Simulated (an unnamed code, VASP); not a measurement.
# One calculation of Mg, two programs

Contents of INCAR:

```
ALGO = Normal
EDIFF = 1E-6
ENCUT = 520
GGA = CA
ISIF = 2
ISMEAR = -1
LASPH = True
LCHARG = True
LELF = True
LREAL = False
LVHAR = True
LWAVE = False
NBANDS = 9
NELM = 60
PREC = Accurate
SIGMA = 0.1
```

KPOINTS

```
k-points
0
Gamma
  9 9 9
```

Contents of POSCAR:

```
Mg
1.0
    0.0000000000      3.3464940607      3.3464940607
    3.3464940607      0.0000000000      3.3464940607
    3.3464940607      3.3464940607      0.0000000000
Mg
2
Direct
    0.1250000000      0.1250000000      0.1250000000
    0.8750000000      0.8750000000      0.8750000000
```

Input for the unnamed code:

```yaml
crystal:
  lattice:
    - [0.0, 3.3464940607, 3.3464940607]
    - [3.3464940607, 0.0, 3.3464940607]
    - [3.3464940607, 3.3464940607, 0.0]
  atoms:
    - { symbol: Mg, position: [0.125, 0.125, 0.125] }
    - { symbol: Mg, position: [0.875, 0.875, 0.875] }
hamiltonian:
  xc: lda
  pseudopotentials:
    kind: paw
    paw:
      Mg: "pseudopotentials/Mg.paw"
basis:
  ecutwfc: 420
  fft_grid_basis: typed
kpoints:
  mp_grid: { grid: [9, 9, 9], shift: [0, 0, 0] }
magnetization:
  spin_polarized: false
scf:
  occupations: { method: fermi_dirac, width: 0.1 }
  lower_state_search: "off"
output:
  stress: true
```

Alike in both runs: task single point; functional LDA; k mesh 9 × 9 × 9; occupations fermi-dirac, width 0.1 eV; no spin polarisation.

```csv
,VASP,unnamed code
version,VASP 6.6.1,unnamed code
potentials or method,"VASP PAW LDA potentials, release 64 (Mg), cutoff 520 eV","plane waves (420 eV) with PAW, scalar-relativistic"
valence electrons in the cell,4,20
```

|  | VASP | unnamed code | unnamed code less VASP |
| --- | --- | --- | --- |
| pressure (GPa) | -0.1 | 0.0 | +0.10 |

LDA's correlation is that of Perdew and Zunger in VASP and of Perdew and Wang (1992) in the unnamed code. VASP's potentials hold 4 valence electrons a cell and the unnamed code's 20, so a difference there can come from the potentials and not from the codes.

Run times:

- unnamed code: 0.56 s of wall time on 2 threads of an Intel Xeon Platinum 8559C (Emerald Rapids), started by `dft run input.yaml --threads 2 --pin off --max-ram 5120MiB --backend cpu --events-out ev --progress --plain --runs-dir out`.

Each time is that of a single run on a shared host, so it is rough. A run may also have computed things that aren't shown. The unnamed code was a development build. These times show the scale of the cost.
